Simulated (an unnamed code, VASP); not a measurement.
One calculation of W2AuN3, two programs

The input INCAR:

```
SYSTEM = W2AuN3
PREC = Accurate ; ENCUT = 700
EDIFF = 1E-6 ; ISMEAR = 0
SIGMA = 0.1 ; LREAL = .FALSE.
LASPH = .TRUE. ; NELM = 120
ALGO = Normal ; ISIF = 2
LWAVE = .FALSE. ; LCHARG = .FALSE.
GGA = PE ; NBANDS = 40
GGA_COMPAT = .FALSE.
```

Contents of KPOINTS:

```
Automatic mesh
0
G
  6 6 2
  0 0 0
```

Contents of POSCAR:

```
W2AuN3
1.0
    2.9825218680      0.0000000000      0.0000000000
   -1.4912609340      2.5829397051      0.0000000000
    0.0000000000      0.0000000000     10.1767631744
W Au N
2 1 3
Direct
    0.3333333333      0.6666666667      0.7465265790
    0.6666666667      0.3333333333      0.2861785316
    0.3333333333      0.6666666667      0.0706403075
    0.6666666667      0.3333333333      0.8704127603
    0.6666666667      0.3333333333      0.6428789164
    0.3333333333      0.6666666667      0.3833619251
```

Input for the unnamed code:

```yaml
crystal:
  lattice:
    - [2.982521868, 0.0, 0.0]
    - [-1.491260934, 2.5829397051, 0.0]
    - [0.0, 0.0, 10.1767631744]
  atoms:
    - { symbol: W, position: [0.3333333333, 0.6666666667, 0.746526579] }
    - { symbol: W, position: [0.6666666667, 0.3333333333, 0.2861785316] }
    - { symbol: Au, position: [0.3333333333, 0.6666666667, 0.0706403075] }
    - { symbol: "N", position: [0.6666666667, 0.3333333333, 0.8704127603] }
    - { symbol: "N", position: [0.6666666667, 0.3333333333, 0.6428789164] }
    - { symbol: "N", position: [0.3333333333, 0.6666666667, 0.3833619251] }
basis:
  ecutwfc: 420
kpoints:
  mp_grid: { grid: [6, 6, 2] }
hamiltonian:
  xc: pbe
scf:
  occupations: { method: gaussian, width: 0.1 }
  lower_state_search: "off"
output:
  forces: true
  stress: true
  eigenvalues: true
```

Change from the starting cell: species swapped into the TeMo2S3 type (P3m1, No. 156).

Alike in both runs: task single point; functional PBE; k mesh 6 × 6 × 2; occupations gaussian, width 0.1 eV; no spin polarisation.

|  | VASP | unnamed code |
| --- | --- | --- |
| version | VASP 6.6.1 | unnamed code |
| potentials or method | VASP PAW PBE potentials, release 64 (W_sv, Au_sv_GW, N) | scalar-relativistic, plane waves, PAW |
| plane-wave cutoff (eV) | 700 | 420 |
| valence electrons in the cell | 62 | 62 |

|  | VASP | unnamed code | unnamed code less VASP |
| --- | --- | --- | --- |
| gap on the k mesh at the Fermi level (eV) | none | none | - |
| pressure (GPa) | 1.6 | 0.7 | -0.88 |
| traceless stress, the component that is largest in VASP (GPa) | -1.11 | -0.96 | +0.152 |
| rms of the force components (eV/Å) | 0.110 | 0.131 | +0.0215 |

Atom by atom the forces differ by 0.059 eV/Å (rms over components). A gap of «none» marks a metal or a gap that the smearing closes. With one functional, cell and mesh, what is left measures potentials, basis and numerics.

The k mesh is coarse, so the values compare programs but aren't converged. Neither program's run includes spin-orbit coupling.

Time and hardware:

|  | unnamed code | VASP |
| --- | --- | --- |
| wall time | 4.8 s | not given |
| run on | 1 thread | 1 core |
| processor | Arm Neoverse V1 | AMD EPYC 7R13 (Zen 3) |
| launch command | `dft run input.yaml --threads 1 --pin off --max-ram 2560MiB --backend cpu --events-out ev --progress --plain --runs-dir out` | `mpirun -np 1 vasp_std > vasp.out` |

Each run was timed once on a host shared with other jobs, which can slow it. A time includes anything else that the run computed. The unnamed code was a development build. These times show the scale of the cost.
